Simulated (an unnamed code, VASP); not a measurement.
**One calculation of LaNb2F3, two programs**

```
La Nb F
1.0
     2.59301    1.49708    4.48473
    -2.59301    1.49708    4.48473
     0.00000   -2.99415    4.48473
La Nb F
1 2 3
Direct
  0.00000 0.00000 0.00000
  0.71060 0.71060 0.71060
  0.28940 0.28940 0.28940
  0.00000 0.50000 0.00000
  0.50000 0.00000 0.00000
  0.00000 0.00000 0.50000
```

Change from the starting cell: species swapped into the Hf2Al3Ag type (R-3m, No. 166).

Alike in both runs: functional PBE; k mesh 12 × 12 × 12; occupations gaussian, width 0.1 eV; no spin polarisation.

The unnamed code relaxed the structure, and its values are those at the end. VASP's run is a single point on that final structure, the one shown.

```csv
,VASP,unnamed code
version,VASP 6.6.1,unnamed code
potentials or method,"VASP PAW PBE potentials, release 64 (La, Nb_sv, F)","scalar-relativistic, plane waves, PAW"
plane-wave cutoff (eV),520,420
valence electrons in the cell,58,58
```

```tsv
	VASP	unnamed code	unnamed code less VASP
gap on the k mesh at the Fermi level (eV)	none	none	-
pressure (GPa)	-0.2	0.0	+0.20
```

A gap of «none» marks a metal or a gap that the smearing closes.

Neither program's run includes spin-orbit coupling.

How long it took:

- unnamed code: 153 s of wall time on 1 thread of an Intel Xeon 6975P-C (Granite Rapids), started by `dft run input.yaml --threads 1 --pin off --max-ram 2560MiB --backend cpu --events-out ev --progress --plain --runs-dir out`.

Each time is that of a single run on a host shared with other jobs, which can slow it. The unnamed code's time covers its whole relaxation, of 4 steps. The unnamed code was a development build.
